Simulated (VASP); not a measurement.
Runs of VASP 6.6.1 on ErBRh. The structure is that of space group P-6m2 (No. 187), or close to it. The cells are those of the table. The cell was generated, and may not be a known phase.

| spin | cell | k mesh | cutoff (eV) | second try | gap on the mesh (eV) | pressure (GPa) |
| --- | --- | --- | --- | --- | --- | --- |
| off | a = 3.676, b = 3.676, c = 4.118 Å, angles 90.0, 90.0, 120.0°, 3 atoms | 6 × 6 × 4 | 690 | not_converged | none | 0.5 |
| off | a = 3.625, b = 3.625, c = 3.993 Å, angles 90.0, 90.0, 120.0°, 3 atoms | 6 × 6 × 4 | 690 | not_converged | none | 8.3 |
| collinear, ferromagnetic start | a = 3.676, b = 3.676, c = 4.118 Å, angles 90.0, 90.0, 120.0°, 3 atoms | 6 × 6 × 4 | 600 | - | none | (a) |
| off | a = 3.676, b = 3.676, c = 4.112 Å, angles 90.0, 90.0, 120.0°, 3 atoms | 12 × 12 × 12 | 690 | not_converged | none | 0.8 |

Alike in all rows: task single point; level PBE; potentials or basis VASP PAW PBE potentials, release 64 (Er, B, Rh_pv); smearing gaussian 0.1 eV.

Task: Fill in the values left out.

Result: (a) 2.7.

Caveats: some runs use coarse meshes; spin-orbit coupling is left out, which moves the levels of the heavy elements; semilocal functionals describe open f shells poorly, which spoils levels, moments and volumes; the magnetic or orbital state may not be the lowest (at least some runs).

A k mesh can miss the band edges, and the runs leave out spin-orbit coupling on Er, Rh.

A gap of «none» marks levels without a gap at the run's occupations.

Time and hardware: 4 timed runs behind this (PBE single point; inputs of 3 atoms) needed 73 s to 6.4 min of wall time each, on 1 to 4 MPI ranks of various Intel Xeon processors. Launch command of the longest: `mpirun -np 1 vasp_std > vasp.out`. The hosts were shared, so the times are rough.
